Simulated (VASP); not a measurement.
# MgI2 in VASP: a series of runs

Aim: see how the results for MgI2 move with the level of theory and the settings. Levels: LDA, r2SCAN. Tasks: relaxation of cell and atoms.

Program: VASP 6.6.1. These are calculated values, not measurements. Logs are shortened: lines on timing, memory, paths and dates and some standing lists are left out, and cuts for length are marked.

## (1) The cell of the first run

The cell holds a slab with vacuum, 3 atoms: a = 4.207 Å, b = 4.207 Å, c = 30.415 Å, α = 90.00°, β = 90.00°, γ = 120.00°.

## (2) Relaxation of cell and atoms, LDA

INCAR reads:

```
PREC = Accurate ; ENCUT = 500
EDIFF = 1E-7 ; ISMEAR = -1
SIGMA = 0.02 ; LREAL = F
LASPH = T ; NELM = 120
ALGO = Normal ; ISIF = 3
LWAVE = F ; LCHARG = F
LDIPOL = T ; IDIPOL = 3
DIPOL = 0.5 0.5 0.296 ; IBRION = 2
NSW = 80 ; EDIFFG = -0.005
GGA_COMPAT = F ; NELMIN = 4
NELMDL = -8 ; LATTICE_CONSTRAINTS = .TRUE. .TRUE. .FALSE.
```

KPOINTS reads:

```
regular mesh
0
Gamma
  6 6 1
```

POSCAR reads:

```
MgI2
1.0
    4.2065112264      0.0000000000      0.0000000000
   -2.1032556132      3.6429455834      0.0000000000
    0.0000000000      0.0000000000     30.4147164568
Mg I
1 2
Direct
    0.0000000000      0.0000000000      0.2959093836
    0.3333333333      0.6666666667      0.3509081060
    0.6666666667      0.3333333333      0.2409106613
```

Potentials or basis: VASP PAW LDA potentials, release 64 (Mg, I).

Run with:

```sh
$ cat potpaw_LDA.64/Mg/POTCAR potpaw_LDA.64/I/POTCAR > POTCAR
$ mpirun -np 1 vasp_std > vasp.out
```

OUTCAR:

```text
PREC = Accurate
   ENCUT = 500
   EDIFF = 1E-7
   ISMEAR = -1
   LREAL = F
   LASPH = T
   NELM = 120
   ISIF = 3
   IBRION = 2
   NSW = 80
   EDIFFG = -0.005
   NELMIN = 4
   NELMDL = -8

 ion  position               nearest neighbor table
   1  0.000  0.000  0.296-   3 2.95   3 2.95   3 2.95   2 2.95   2 2.95   2 2.95
   2  0.333  0.667  0.351-   1 2.95   1 2.95   1 2.95
   3  0.667  0.333  0.241-   1 2.95   1 2.95   1 2.95

  LATTYP: Found a hexagonal cell.
 ALAT       =     4.2065112264
 C/A-ratio  =     7.2303899407

  Lattice vectors:

 A1 = (   4.2065112264,   0.0000000000,   0.0000000000)
 A2 = (  -2.1032556132,   3.6429455834,   0.0000000000)
 A3 = (   0.0000000000,   0.0000000000,  30.4147164568)

Analysis of symmetry for initial positions (statically):
=====================================================================
 Subroutine PRICEL returns:
 Original cell was already a primitive cell.

 Routine SETGRP: Setting up the symmetry group for a
 hexagonal supercell.

 Subroutine GETGRP returns: Found 12 space group operations
 (whereof  6 operations were pure point group operations)
 out of a pool of 24 trial point group operations.

The static configuration has the point symmetry C_3v.
 The point group associated with its full space group is D_3d.

Analysis of symmetry for dynamics (positions and initial velocities):
=====================================================================
 Subroutine PRICEL returns:
 Original cell was already a primitive cell.

 Routine SETGRP: Setting up the symmetry group for a
 hexagonal supercell.

 Subroutine GETGRP returns: Found 12 space group operations
 (whereof  6 operations were pure point group operations)
 out of a pool of 24 trial point group operations.

The dynamic configuration has the point symmetry C_3v.
 The point group associated with its full space group is D_3d.

 Subroutine INISYM returns: Found 12 space group operations
 (whereof  6 operations are pure point group operations),
 and found     1 'primitive' translations

----------------------------------------------------------------------------------------

                                     Primitive cell

  volume of cell :     466.0779

  direct lattice vectors                    reciprocal lattice vectors
     4.206511226  0.000000000  0.000000000     0.237726692  0.137251570  0.000000000
    -2.103255613  3.642945583  0.000000000     0.000000000  0.274503140  0.000000000
     0.000000000  0.000000000 30.414716457     0.000000000  0.000000000  0.032878820

  length of vectors
     4.206511226  4.206511226 30.414716457     0.274503140  0.274503140  0.032878820

  position of ions in fractional coordinates (direct lattice)
     0.000000000  0.000000000  0.295909384
     0.333333333  0.666666667  0.350908106
     0.666666667  0.333333333  0.240910661

  ion indices of the primitive-cell ions
   primitive index   ion index
                 1           1
                 2           2
                 3           3

----------------------------------------------------------------------------------------

 KPOINTS: regular mesh

Automatic generation of k-mesh.
 Grid dimensions read from file:
 generate k-points for:    6    6    1

 Generating k-lattice:

  Cartesian coordinates                     Fractional coordinates (reciprocal lattice)
     0.039621115  0.022875262  0.000000000     0.166666667 -0.000000000  0.000000000
     0.000000000  0.045750523  0.000000000     0.000000000  0.166666667  0.000000000
     0.000000000  0.000000000  0.032878820     0.000000000  0.000000000  1.000000000

  Length of vectors
     0.045750523  0.045750523  0.032878820

  Shift w.r.t. Gamma in fractional coordinates (k-lattice)
     0.000000000  0.000000000  0.000000000

 Subroutine IBZKPT returns following result:
 ===========================================

 Found      7 irreducible k-points:

 Following reciprocal coordinates:
            Coordinates               Weight
  0.000000  0.000000  0.000000      1.000000
  0.166667  0.000000  0.000000      6.000000
  0.333333 -0.000000  0.000000      6.000000
  0.500000  0.000000  0.000000      3.000000
  0.166667  0.166667  0.000000      6.000000
  0.333333  0.166667  0.000000     12.000000
  0.333333  0.333333  0.000000      2.000000
   k-points           NKPTS =      7   k-points in BZ     NKDIM =      7   number of bands    NBANDS=     12
   number of dos      NEDOS =    301   number of ions     NIONS =      3
   total plane-waves  NPLWV = 229376
   dimension x,y,z NGX =    32 NGY =   32 NGZ =  224
   dimension x,y,z NGXF=    64 NGYF=   64 NGZF=  448
   ions per type =               1   2
   NGX,Y,Z   is equivalent  to a cutoff of  12.65, 12.65, 12.24 a.u.
   NGXF,Y,Z  is equivalent  to a cutoff of  25.29, 25.29, 24.49 a.u.
 SYSTEM =  unknown system
   PREC   = accura    normal or accurate (medium, high low for compatibility)
   ISTART =      0    job   : 0-new  1-cont  2-samecut
   ICHARG =      2    charge: 1-file 2-atom 10-const
   ISPIN  =      1    spin polarized calculation?
   LNONCOLLINEAR =      F non collinear calculations
   LSORBIT =      F    spin-orbit coupling
   LASPH  =      T    aspherical Exc in radial PAW
   ENCUT  =  500.0 eV  36.75 Ry    6.06 a.u.   7.67  7.67 55.45*2*pi/ulx,y,z
   NELM   =    120;   NELMIN=  4; NELMDL= -8     # of ELM steps
   EDIFF  = 0.1E-06   stopping-criterion for ELM
   LREAL  =      F    real-space projection
   EDIFFG = -.5E-02   stopping-criterion for IOM
   NSW    =     80    number of steps for IOM
   IBRION =      2    ionic relax: 0-MD 1-quasi-New 2-CG
   NFREE  =      1    steps in history (QN), initial steepest desc. (CG)
   ISIF   =      3    stress and relaxation
   ISYM   =      2    0-nonsym 1-usesym 2-fastsym
   POTIM  = 0.5000    time-step for ionic-motion
   TEBEG  =    0.0;   TEEND  =   0.0 temperature during run
   PSTRESS=    0.0 pullay stress
   NELECT =      16.0000    total number of electrons
   NUPDOWN=      -1.0000    fix difference up-down
   EMIN   =  10.00;   EMAX   =-10.00  energy-range for DOS
   EFERMI =   0.00;   METHOD = LEGACY
   ISMEAR =    -1;   SIGMA  =   0.02  broadening in eV -4-tet -1-fermi 0-gaus
   EFERMI_NEDOS =   21; number of points for ismear=-14 and -15
   IALGO  =     38    algorithm
   IMIX   =      4    mixing-type and parameters
     AMIX     =   0.40;   BMIX     =  1.00
     AMIX_MAG =   1.60;   BMIX_MAG =  1.00
  volume/ion in A,a.u.               =     155.36      1048.42
  Fermi-wavevector in a.u.,A,eV,Ry     =   0.532062  1.005451  3.851668  0.283090
  Thomas-Fermi vector in A             =   1.555374
   LORBIT       =      0    0 simple, 1 ext, 2 COOP (PROOUT), +10 PAW based schemes
   GGA     = CA    functional components
   LHFCALC =     F    Hartree Fock is set to
   AEXX    =    0.0000 exact exchange contribution
   IVDW    =     0    specifies the selected vdW correction
   LEPSILON=     F    determine dielectric tensor
   LRPA    =     F    only Hartree local field effects (RPA)
 conjugate gradient relaxation of ions
 non-spin polarized calculation
  energy-cutoff  :      500.00
  volume of cell :      466.08
 maximum number of plane-waves:     11889
 NGX is ok and might be reduce to    32
   NGX = 15   NGY = 15   NGZ =111

--------------------------------------- Ionic step        1  -------------------------------------------

 number of electron      15.9999999 magnetization

 Free energy of the ion-electron system (eV)
  ---------------------------------------------------
  ext. energy  EPLUGINS =         0.00000000
  ---------------------------------------------------
  free energy    TOTEN  =        -8.92664490 eV

  energy without entropy =       -8.92664490  energy(sigma->0) =       -8.92664490

------------------------ aborting loop because EDIFF is reached ----------------------------------------

  FORCE on cell =-STRESS in cart. coord.  units (eV):
  Direction    XX          YY          ZZ          XY          YZ          ZX
  --------------------------------------------------------------------------------------
  -------------------------------------------------------------------------------------
  Total       -1.6677455     -1.6677455     -1.0763704     -0.0000000      0.0000000      0.0000000
  in kB       -5.7329989     -5.7329989     -3.7001029     -0.0000000      0.0000000      0.0000000
  external PRESSURE =      -5.0553669 kB  Pullay stress =       0.0000000 kB
[... 129 lines left out ...]
  FREE ENERGIE OF THE ION-ELECTRON SYSTEM (eV)
  ---------------------------------------------------
  free  energy   TOTEN  =        -8.9908739735 eV

  energy  without entropy=       -8.9908739735  energy(sigma->0) =       -8.99087397

 dipolmoment           0.000000      0.000000     -0.000000 electrons x Angstroem

--------------------------------------- Ionic step        5  -------------------------------------------

 number of electron      15.9999999 magnetization

------------------------ aborting loop because EDIFF is reached ----------------------------------------

  FORCE on cell =-STRESS in cart. coord.  units (eV):
  Direction    XX          YY          ZZ          XY          YZ          ZX
  --------------------------------------------------------------------------------------
  -------------------------------------------------------------------------------------
  Total       -0.0027610     -0.0027610      0.0195233      0.0000000      0.0000000      0.0000000
  in kB       -0.0101523     -0.0101523      0.0717870      0.0000000      0.0000000      0.0000000
  external PRESSURE =       0.0171608 kB  Pullay stress =       0.0000000 kB
[... 22 lines left out ...]
  energy  without entropy=       -8.9908909408  energy(sigma->0) =       -8.99089094

--------------------------------------- Ionic step        6  -------------------------------------------

 number of electron      15.9999999 magnetization

 dipolmoment           0.000000      0.000000      0.000000 electrons x Angstroem

 Free energy of the ion-electron system (eV)
  ---------------------------------------------------
  ext. energy  EPLUGINS =         0.00000000
  ---------------------------------------------------
  free energy    TOTEN  =        -8.99089235 eV

  energy without entropy =       -8.99089235  energy(sigma->0) =       -8.99089235

 E-fermi :  -4.0212     XC(G=0):  -2.2586

 val. band max:       -4.4518241187   @ k =   0.0000   0.0000   0.0000
 cond. band min:      -0.9429345294   @ k =   0.5000   0.0000   0.0000
 fundamental gap:      3.5088895893
 Fermi energy:        -4.0211754920

 k-point     1 :       0.0000    0.0000    0.0000
  band No.  band energies     occupation
      1     -16.6390      2.00000
      2     -16.0481      2.00000
      3      -7.7423      2.00000
      4      -5.2890      2.00000
      5      -4.7551      2.00000
      6      -4.7551      2.00000
      7      -4.4518      2.00000
      8      -4.4518      2.00000
      9      -0.3848      0.00000
     10       0.3546      0.00000
     11       1.6011      0.00000
     12       1.6380      0.00000
[... 76 lines left out ...]
 k-point     7 :       0.3333    0.3333    0.0000
  band No.  band energies     occupation
      1     -15.7061      2.00000
      2     -15.7061      2.00000
      3      -7.8689      2.00000
      4      -7.1654      2.00000
      5      -7.1654      2.00000
      6      -6.6364      2.00000
      7      -5.3579      2.00000
      8      -5.3579      2.00000
      9      -0.0781      0.00000
     10       1.8629      0.00000
     11       1.8629      0.00000
     12       3.5593      0.00000

------------------------ aborting loop because EDIFF is reached ----------------------------------------

 vacuum level on the upper side and lower side of the slab       (xc-potential included)        -0.009        -0.010

  FORCE on cell =-STRESS in cart. coord.  units (eV):
  Direction    XX          YY          ZZ          XY          YZ          ZX
  --------------------------------------------------------------------------------------
  -------------------------------------------------------------------------------------
  Total       -0.0104485     -0.0104485      0.0122277      0.0000000      0.0000000      0.0000000
  in kB       -0.0384107     -0.0384107      0.0449514      0.0000000      0.0000000      0.0000000
  external PRESSURE =      -0.0106234 kB  Pullay stress =       0.0000000 kB

 VOLUME and BASIS-vectors are now :
 -----------------------------------------------------------------------------
  energy-cutoff  :      500.00
  volume of cell :      435.82
      direct lattice vectors                 reciprocal lattice vectors
     4.067695148 -0.000000000  0.000000000     0.245839465  0.141935481  0.000000000
    -2.033847574  3.522727333  0.000000000     0.000000000  0.283870963  0.000000000
     0.000000000  0.000000000 30.414716457     0.000000000  0.000000000  0.032878820
[... 9 lines left out ...]
  FREE ENERGIE OF THE ION-ELECTRON SYSTEM (eV)
  ---------------------------------------------------
  free  energy   TOTEN  =        -8.9908923536 eV

  energy  without entropy=       -8.9908923536  energy(sigma->0) =       -8.99089235

 reached required accuracy - stopping structural energy minimisation

 vacuum level on the upper side and lower side of the slab         2.016         2.015
```

Wall time 4.8 min (1 thread of Intel Xeon Platinum 8259CL at 2.50GHz (Skylake/Cascade Lake), shared host); peak memory 0.42 GiB.

Results:

| Item | Value |
| --- | --- |
| Free energy | -8.9909 eV |
| Relaxed cell | a = 4.068 Å, b = 4.068 Å, c = 30.415 Å, α = 90.00°, β = 90.00°, γ = 120.00° |
| Space group after relaxing (to 0.1 Å) | P-3m1 (No. 164) |
| Energy gained by relaxing | 21.4 meV/atom |
| Ionic steps | 6 |
| Largest force after relaxing | 0.005 eV/Å |
| Band gap on the k mesh | 3.51 eV (least direct gap 4.04 eV) |

Forces on the atoms (eV/Å):
```
Mg   0.000  0.000  0.000
I    0.000  0.000  0.005
I    0.000  0.000 -0.005
```

Step by step:
```
step  energy change (eV)  largest force (eV/Å)  pressure (GPa)  volume (Å³)
   1              0.0000                0.3212           -0.51       466.08
   2             -0.0618                0.0602           -0.11       441.41
   3             -0.0642                0.0052            0.00       436.07
   4             -0.0642                0.0128            0.01       435.48
   5             -0.0642                0.0068            0.00       435.73
   6             -0.0642                0.0047            0.00       435.82
```

Final structure:
```
Mg I
1.0
     4.06770    0.00000    0.00000
    -2.03385    3.52273    0.00000
     0.00000    0.00000   30.41472
Mg I
1 2
Cartesian
  2.0338 3.5227 9.0000
  0.0000 2.3485 10.6544
  2.0338 1.1742 7.3456
```

Levels at points of the mesh, in eV from the valence-band top:
| k point | band 5 | band 6 | band 7 | band 8 | band 9 | band 10 | band 11 | band 12 |
| --- | --- | --- | --- | --- | --- | --- | --- | --- |
| (0.00, 0.00, 0.00) | -0.30 | -0.30 | 0.00 | 0.00 | 4.07 | 4.81 | 6.05 | 6.09 |
| (0.50, 0.00, 0.00) | -1.56 | -1.29 | -0.85 | -0.53 | 3.51 | 5.32 | 5.41 | 6.39 |

Caveat: the relaxation moved the vacuum too, so the length across it says nothing of the material; spin-orbit coupling is left out, which moves the levels of the heavy elements.

(Continued in part 2 of 2.)
